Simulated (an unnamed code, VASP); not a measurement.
**One calculation of Tl2Si3, two programs**

```
Tl Si
1.0
     1.86588    1.07726    8.64928
    -1.86588    1.07726    8.64928
     0.00000   -2.15453    8.64928
Tl Si
2 3
Cartesian
  0.0000 0.0000 10.3791
  0.0000 0.0000 15.5687
  0.0000 0.0000 0.0000
  0.0000 0.0000 5.4361
  0.0000 0.0000 20.5118
```

Alike in both runs: task single point; functional PBE; k mesh 6 × 6 × 6; occupations gaussian, width 0.1 eV; no spin polarisation.

```csv
,VASP,unnamed code
version,VASP 6.6.1,unnamed code
potentials or method,"VASP PAW PBE potentials, release 64 (Tl_d, Si)","scalar-relativistic, plane waves, PAW"
plane-wave cutoff (eV),520,420
valence electrons in the cell,38,38
```

|  | VASP | unnamed code | unnamed code less VASP |
| --- | --- | --- | --- |
| gap on the k mesh at the Fermi level (eV) | none | none | - |
| pressure (GPa) | 8.4 | 8.4 | +0.08 |
| traceless stress, the component that is largest in VASP (GPa) | -2.98 | -2.98 | -0.004 |
| rms of the force components (eV/Å) | 0.987 | 0.991 | +0.0035 |

Atom by atom the forces differ by 0.004 eV/Å (rms over components). A gap of «none» marks a metal or a gap that the smearing closes.

Spin-orbit coupling is off throughout.

Run times:

|  | VASP | unnamed code |
| --- | --- | --- |
| wall time | not given | 4.6 s |
| run on | 1 core | 1 thread |
| processor | Intel Xeon 8259CL | Arm Neoverse V1 |
| launch command | `mpirun -np 1 vasp_std > vasp.out` | `dft run input.yaml --threads 1 --pin off --max-ram 2560MiB --backend cpu --events-out ev --progress --plain --runs-dir out` |

Each run was timed once on a shared host, so it is rough. A run may also have computed things that aren't shown. The unnamed code was a development build. These times show the scale of the cost.
